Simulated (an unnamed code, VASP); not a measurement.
# CuI: VASP beside the unnamed code

```
Cu I
1.0
     3.80639   -3.78387    0.00000
     3.80639    3.78387    0.00000
     0.00000    0.00000    4.39147
Cu I
2 2
Direct
  0.42044 0.57956 0.75000
  0.57956 0.42044 0.25000
  0.77004 0.22996 0.75000
  0.22996 0.77004 0.25000
```

Change from the starting cell: volume scaled by 1.06, crystal datasets.

Alike in both runs: task electric field gradients; functional LDA; k mesh 5 × 5 × 6; occupations fermi-dirac, width 0.02 eV; no spin polarisation.

|  | VASP | unnamed code |
| --- | --- | --- |
| version | VASP 6.6.1 | unnamed code |
| potentials or method | VASP PAW LDA potentials, release 64 (Cu, I), cutoff 520 eV | all-electron PAW with datasets made for the crystal, scalar-relativistic |

```csv
,VASP,unnamed code,unnamed code less VASP
gap on the k mesh at the Fermi level (eV),0.84,0.81,-0.038
pressure (GPa),-4.6,-4.7,-0.10
"traceless stress, the component that is largest in VASP (GPa)",3.27,3.37,+0.098
rms of the force components (eV/Å),0.325,0.331,+0.0062
size of Vzz on the site where it differs most (V/Å²),431.6,447.1,+15.49
```

LDA's correlation is that of Perdew and Zunger in VASP and of Perdew and Wang (1992) in the unnamed code. Atom by atom the forces differ by 0.010 eV/Å (rms over components). The unnamed code ran all-electron here, and VASP with PAW potentials.

Neither program's run includes spin-orbit coupling.

Time and hardware:

|  | VASP | unnamed code |
| --- | --- | --- |
| wall time | not given | 19 s |
| run on | 1 core | 1 thread |
| processor | Intel Xeon Platinum 8375C (Ice Lake) | Arm Neoverse V2 |
| launch command | `mpirun -np 1 vasp_std > vasp.out` | `dft run input.yaml --threads 1 --pin off --max-ram 6144MiB --backend cpu --events-out ev --progress --plain --runs-dir out` |

Each run was timed once on a host shared with other jobs, which can slow it. A run may also have computed things that aren't shown. The unnamed code was a development build. These times show the scale of the cost.
